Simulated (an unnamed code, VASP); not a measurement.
## Two plane-wave programs on WSe2

```xyz
6
Lattice="3.2242 0.0000 0.0000 -1.6121 2.7922 0.0000 0.0000 0.0000 12.9700" Properties=species:S:1:pos:R:3 pbc="T T T"
W     0.0000    1.8615    3.2425
W     1.6121    0.9307    9.7275
Se    0.0000    1.8615    8.0544
Se    1.6121    0.9307    1.5694
Se    0.0000    1.8615   11.4006
Se    1.6121    0.9307    4.9156
```

Change from the starting cell: equal xx and yy strain of -2 %, PAW files.

Alike in both runs: task electric field gradients; functional PBE; k mesh 11 × 11 × 3; occupations fermi-dirac, width 0.08 eV; no spin polarisation.

|  | VASP | unnamed code |
| --- | --- | --- |
| version | VASP 6.6.1 | unnamed code |
| potentials or method | VASP PAW PBE potentials, release 64 (W_sv, Se) | PAW with the unnamed code's default frozen-core files, scalar-relativistic |
| plane-wave cutoff (eV) | 400 | 420 |
| valence electrons in the cell | 52 | 92 |

|  | VASP | unnamed code | unnamed code less VASP |
| --- | --- | --- | --- |
| pressure (GPa) | 10.2 | 9.8 | -0.36 |
| traceless stress, the component that is largest in VASP (GPa) | -0.72 | -0.82 | -0.104 |
| rms of the force components (eV/Å) | 0.326 | 0.299 | -0.0262 |
| size of Vzz on the site where it differs most (V/Å²) | 146.1 | 159.1 | +12.98 |

Atom by atom the forces differ by 0.026 eV/Å (rms over components). VASP's potentials hold 52 valence electrons a cell and the unnamed code's 92, so a difference there can come from the potentials and not from the codes.

Neither program's run includes spin-orbit coupling.

How long it took:

- unnamed code: 8.1 s of wall time on 2 threads of an AMD EPYC 7R43 (Zen 3), started by `dft run input.yaml --threads 2 --pin off --max-ram 6144MiB --backend cpu --events-out ev --progress --plain --runs-dir out`.

Each run was timed once on a host shared with other jobs, which can slow it. A time includes anything else that the run computed. The unnamed code was a development build. These times show the scale of the cost.
